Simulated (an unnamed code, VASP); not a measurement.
# Two plane-wave programs on Br

The input INCAR:

```
ALGO = Normal
EDIFF = 1E-6
EDIFFG = -0.01
ENCUT = 600
GGA = PE
IBRION = 2
ISIF = 3
ISMEAR = 0
LASPH = T
LCHARG = F
LREAL = F
LWAVE = F
NELM = 80
NSW = 100
PREC = Accurate
SIGMA = 0.02
```

KPOINTS

```
k-points
0
Gamma
  9 9 4
```

Contents of POSCAR:

```
Br
1.0
    4.5397098287      0.0000000000      0.0000000000
   -2.2698549143      3.9315040374      0.0000000000
    0.0000000000      0.0000000000      9.6950102855
Br
4
Direct
    0.3333333333      0.6666666667      0.3701627438
    0.6666666667      0.3333333333      0.8701627438
    0.6666666667      0.3333333333      0.6298372562
    0.3333333333      0.6666666667      0.1298372562
```

Input for the unnamed code:

```yaml
crystal:
  lattice:
    - [4.5397098287, 0.0, 0.0]
    - [-2.2698549143, 3.9315040374, 0.0]
    - [0.0, 0.0, 9.6950102855]
  atoms:
    - { symbol: Br, position: [0.3333333333, 0.6666666667, 0.3701627438] }
    - { symbol: Br, position: [0.6666666667, 0.3333333333, 0.8701627438] }
    - { symbol: Br, position: [0.6666666667, 0.3333333333, 0.6298372562] }
    - { symbol: Br, position: [0.3333333333, 0.6666666667, 0.1298372562] }
basis:
  ecutwfc: 420
kpoints:
  mp_grid: { grid: [9, 9, 4] }
hamiltonian:
  xc: pbe
scf:
  occupations: { method: gaussian, width: 0.02 }
output:
  forces: true
  stress: true
  eigenvalues: true
relax:
  adjacent_minimum: "off"
  f_tol: 0.01
  max_steps: 80
  cell: { stress_tol: 0.05 }
```

Alike in both runs: task relaxation of cell and atoms; functional PBE; k mesh 9 × 9 × 4; occupations gaussian, width 0.02 eV; no spin polarisation.

|  | VASP | unnamed code |
| --- | --- | --- |
| version | VASP 6.6.1 | unnamed code |
| potentials or method | VASP PAW PBE potentials, release 64 (Br) | scalar-relativistic, plane waves, PAW |
| plane-wave cutoff (eV) | 600 | 420 |
| valence electrons in the cell | 28 | 28 |

```tsv
	VASP	unnamed code	unnamed code less VASP
gap on the k mesh at the Fermi level, each at its own relaxed structure (eV)	0.89	0.89	-0.002
relaxed volume (Å³/atom)	43.26	43.26	0.000
relaxed length of the cell vector where the two differ most in proportion (Å)	9.695	9.695	0.0000
```

Noted on VASP's run: the relaxation stopped at its first step, so nothing moved.
